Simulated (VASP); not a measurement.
# Mn3Cu (Fm-3m) in VASP: further runs, part 2 of 2

VASP 6.6.1. Earlier steps stand in the parts before.

### Step 3. Single point, PBE

This run uses another cell than the first one, of 11.07 Å³/atom.

File INCAR:

```
PREC = Accurate ; ENCUT = 520
EDIFF = 1E-7 ; ISMEAR = 0
SIGMA = 0.1 ; LREAL = F
LASPH = T ; NELM = 100
ALGO = Normal ; ISIF = 2
LWAVE = F ; LCHARG = F
GGA = PE ; NBANDS = 33
```

File KPOINTS:

```
Automatic mesh
0
Gamma
  12 12 12
```

File POSCAR:

```
Mn3Cu
1.0
    0.0000000000      2.8076905552      2.8076905552
    2.8076905552      0.0000000000      2.8076905552
    2.8076905552      2.8076905552      0.0000000000
Mn Cu
3 1
Direct
    0.2500000000      0.2500000000      0.2500000000
    0.7500000000      0.7500000000      0.7500000000
    0.5000000000      0.5000000000      0.5000000000
    0.0000000000      0.0000000000      0.0000000000
```

Potentials or basis: VASP PAW PBE potentials, release 64 (Mn_pv, Cu).

Started as:

```console
cat potpaw_PBE.64/Mn_pv/POTCAR potpaw_PBE.64/Cu/POTCAR > POTCAR
mpirun -np 1 vasp_std > vasp.out
```

It took 91 s on 1 thread of AMD EPYC 9R45 (Zen 5), shared host; peak memory 0.2 GiB.

The run converged. Its results:

```
Free energy            : -29.3538 eV
Pressure               : 0.1 GPa
Band gap on the k mesh : zero (bands 25 and 26 overlap by 0.77 eV)
```

Levels at points of the mesh, in eV from the Fermi level:
```
           k point  band 23  band 24  band 25  band 26  band 27  band 28
(0.00, 0.00, 0.00)    -1.60     0.46     0.46     0.94     0.94     0.99
(0.50, 0.00, 0.00)    -0.81    -0.16    -0.16     0.26     0.42     0.42
(0.50, 0.50, 0.00)    -0.86    -0.56     0.21     0.30     0.30     0.34
```

Caveat: the run has no spin polarisation.

### Step 4. Relaxation of cell and atoms, PBE

File INCAR:

```
SYSTEM = Mn3Cu
PREC = Accurate
ENCUT = 600
EDIFF = 1E-6
ISMEAR = 0
SIGMA = 0.1
LREAL = .False.
LASPH = .True.
NELM = 80
ALGO = Fast
ISIF = 3
LWAVE = .False.
LCHARG = .False.
GGA = PE
IBRION = 2
NSW = 80
EDIFFG = -0.01
```

File KPOINTS:

```
Automatic mesh
0
Gamma
  12 12 12
  0 0 0
```

File POSCAR:

```
Mn3Cu
1.0
    0.0000000000      2.9196133284      2.9196133284
    2.9196133284      0.0000000000      2.9196133284
    2.9196133284      2.9196133284      0.0000000000
Mn Cu
3 1
Direct
    0.2500000000      0.2500000000      0.2500000000
    0.7500000000      0.7500000000      0.7500000000
    0.5000000000      0.5000000000      0.5000000000
    0.0000000000      0.0000000000      0.0000000000
```

Started as:

```console
cat potpaw_PBE.64/Mn_pv/POTCAR potpaw_PBE.64/Cu/POTCAR > POTCAR
mpirun -np 1 vasp_std > vasp.out
```

It took 12 min on 1 thread of AMD EPYC 9R45 (Zen 5), shared host; peak memory 0.26 GiB.

Results (log left out):

```
Free energy                           : -29.3578 eV
Relaxed volume                        : 11.08 Å³/atom
Relaxed cell                          : a = 3.972 Å, b = 3.972 Å, c = 3.972 Å, α = 60.00°, β = 60.00°, γ = 60.00°
Space group after relaxing (to 0.1 Å) : Fm-3m (No. 225)
Energy gained by relaxing             : 102.4 meV/atom
Ionic steps                           : 4
Pressure after relaxing               : -0.1 GPa
Band gap on the k mesh                : zero (bands 25 and 26 overlap by 0.77 eV)
```

Step by step:
```
step  energy change (eV)  largest force (eV/Å)  pressure (GPa)  volume (Å³)
   1              0.0000                0.0000          -21.32        49.77
   2              0.2444                0.0000           43.24        38.77
   3             -0.4092                0.0000           -0.74        44.42
   4             -0.4095                0.0000           -0.06        44.30
```

Final structure:
```
Mn Cu
1.0
     0.00000    2.80843    2.80843
     2.80843    0.00000    2.80843
     2.80843    2.80843    0.00000
Mn Cu
3 1
Direct
  0.25000 0.25000 0.25000
  0.75000 0.75000 0.75000
  0.50000 0.50000 0.50000
  0.00000 0.00000 0.00000
```

Levels at points of the mesh, in eV from the Fermi level:
```tsv
k point	band 21	band 22	band 23	band 24	band 25	band 26	band 27	band 28	band 29	band 30
(0.00, 0.00, 0.00)	-1.91	-1.60	-1.60	0.46	0.46	0.94	0.94	0.99	0.99	0.99
(0.50, 0.00, 0.00)	-2.44	-0.81	-0.81	-0.16	-0.16	0.26	0.42	0.42	0.73	0.73
(0.50, 0.50, 0.00)	-1.30	-0.86	-0.86	-0.56	0.21	0.30	0.30	0.34	0.76	0.89
```

Caveat: the run has no spin polarisation. Spin polarisation is off, so any magnetic state and its effect on volume and gap are missing.

### Step 5. Single point, PBE, collinear spin, ferromagnetic start

File INCAR:

```
SYSTEM = Mn3Cu
ALGO = Normal
EDIFF = 1E-7
ENCUT = 520
GGA = PE
ISIF = 2
ISMEAR = 0
ISPIN = 2
LASPH = .TRUE.
LCHARG = .FALSE.
LMAXMIX = 4
LORBIT = 11
LREAL = .FALSE.
LWAVE = .FALSE.
MAGMOM = 4 4 4 0
NBANDS = 37
NELM = 150
PREC = Accurate
SIGMA = 0.1
```

File KPOINTS:

```
k-points
0
G
  12 12 12
  0 0 0
```

POSCAR is that of step 4.

Potentials or basis: VASP PAW PBE potentials, release 64 (Mn_pv, Cu).

Started as:

```console
cat potpaw_PBE.64/Mn_pv/POTCAR potpaw_PBE.64/Cu/POTCAR > POTCAR
mpirun -np 1 vasp_std > vasp.out
```

OUTCAR:

```text
SYSTEM = Mn3Cu
   EDIFF = 1E-7
   ENCUT = 520
   GGA = PE
   ISIF = 2
   ISMEAR = 0
   ISPIN = 2
   LASPH = .TRUE.
   LORBIT = 11
   LREAL = .FALSE.
   NELM = 150
   PREC = Accurate

 ion  position               nearest neighbor table
   1  0.250  0.250  0.250-   4 2.53   4 2.53   4 2.53   3 2.53   3 2.53   3 2.53   4 2.53   3 2.53
                             2 2.92   2 2.92   2 2.92   2 2.92   2 2.92   2 2.92
   2  0.750  0.750  0.750-   3 2.53   3 2.53   3 2.53   4 2.53   4 2.53   4 2.53   4 2.53   3 2.53
                             1 2.92   1 2.92   1 2.92   1 2.92   1 2.92   1 2.92
   3  0.500  0.500  0.500-   1 2.53   1 2.53   1 2.53   2 2.53   2 2.53   2 2.53   2 2.53   1 2.53
[... 2159 lines left out ...]
     2.919613328  2.919613328  0.000000000     0.171255555  0.171255555 -0.171255555

 POSITION                                       TOTAL-FORCE (eV/Angst)
 -----------------------------------------------------------------------------------
      1.45981      1.45981      1.45981         0.000000      0.000000      0.000000
      4.37942      4.37942      4.37942        -0.000000     -0.000000     -0.000000
      2.91961      2.91961      2.91961        -0.000000      0.000000     -0.000000
      0.00000      0.00000      0.00000        -0.000000     -0.000000     -0.000000
 -----------------------------------------------------------------------------------
    total drift:                                0.000000     -0.000000      0.000000

  FREE ENERGIE OF THE ION-ELECTRON SYSTEM (eV)
  ---------------------------------------------------
  free  energy   TOTEN  =       -29.9435707310 eV

  energy  without entropy=      -29.9165987020  energy(sigma->0) =      -29.93008472

 total charge

# of ion       s       p       d       tot
------------------------------------------
    1        0.349   6.304   5.017  11.670
    2        0.349   6.304   5.017  11.670
    3        0.389   6.323   4.995  11.707
    4        0.512   0.463   9.122  10.097
--------------------------------------------------
tot          1.599  19.393  24.152  45.144

 magnetization (x)

# of ion       s       p       d       tot
------------------------------------------
    1        0.021   0.020   2.723   2.763
    2        0.021   0.020   2.723   2.763
    3       -0.057  -0.052  -2.668  -2.777
    4       -0.028  -0.007   0.128   0.093
--------------------------------------------------
tot         -0.044  -0.019   2.905   2.842
```

stdout:

```text
POSCAR found type information on POSCAR MnCu
 POSCAR found :  2 types and       4 ions
 scaLAPACK will be used
 LDA part: xc-table for (Slater+PW92), standard interpolation
 POSCAR, INCAR and KPOINTS ok, starting setup
 FFT: planning ... GRIDC
 FFT: planning ... GRID_SOFT
 FFT: planning ... GRID
 WAVECAR not read
 entering main loop
```

Run time: 30 min. Hardware: 1 thread of AMD EPYC 9R45 (Zen 5), shared host; peak memory 0.31 GiB.

What came out:

```yaml
Free_energy: -29.9436 eV
Pressure: 0.4 GPa
Net_moment: 2.88 μB per cell
Site_moments: Mn +2.76, -2.78 (each value once); Cu +0.09 μB
Valence_electrons_inside_the_program's_atomic_spheres: Mn 11.67, 11.71 (each value once); Cu 10.10
```

Levels at points of the mesh, in eV from the Fermi level:
Spin up:
```
           k point  band 23  band 24  band 25  band 26  band 27  band 28  band 29  band 30
(0.00, 0.00, 0.00)    -1.91    -0.78    -0.78     0.30     0.30     0.30     1.24     1.24
(0.50, 0.00, 0.00)    -1.81    -1.43    -1.43    -0.98     0.34     0.34     1.05     1.05
(0.50, 0.50, 0.00)    -1.77    -1.34    -0.82    -0.18    -0.18     0.12     0.16     0.75
```
Spin down:
| k point | band 19 | band 20 | band 21 | band 22 | band 23 | band 24 | band 25 | band 26 | band 27 | band 28 |
| --- | --- | --- | --- | --- | --- | --- | --- | --- | --- | --- |
| (0.00, 0.00, 0.00) | -1.90 | -1.90 | -1.90 | -1.84 | -1.84 | 0.32 | 0.32 | 1.72 | 1.72 | 1.72 |
| (0.50, 0.00, 0.00) | -2.77 | -2.77 | -2.68 | -0.06 | -0.06 | 0.36 | 0.36 | 0.81 | 0.81 | 0.96 |
| (0.50, 0.50, 0.00) | -2.18 | -1.73 | -1.23 | -0.73 | -0.48 | -0.12 | -0.12 | 0.30 | 0.30 | 0.71 |

### Step 6. Summary

| task | spin | fixed moment (μB) | cell | cutoff (eV) | gap on the mesh (eV) | pressure (GPa) | moment (μB) |
| --- | --- | --- | --- | --- | --- | --- | --- |
| single point | collinear, ferromagnetic start | 15.0 | a = 4.129 Å, angles 60.0°, 4 atoms | 600 | - | 54.8 | 15.00 |
| single point | off | - | a = 3.971 Å, angles 60.0°, 4 atoms | 520 | none | 0.1 | - |
| relaxation of cell and atoms | off | - | relaxed from a = 4.129 Å, angles 60.0°, 4 atoms | 600 | none | -0.1 | - |
| single point | collinear, ferromagnetic start | - | a = 4.129 Å, angles 60.0°, 4 atoms | 520 | none | 0.4 | 2.88 |

Alike in all rows: level PBE; potentials or basis VASP PAW PBE potentials, release 64 (Mn_pv, Cu); k mesh 12 × 12 × 12; smearing gaussian 0.1 eV.

Caveats: the cell stands under pressure (at least some runs); the total moment is fixed, so each spin has its own Fermi level and the state may be an excited one (at least some runs).

Absolute energies hang on the potentials; compare differences alone.
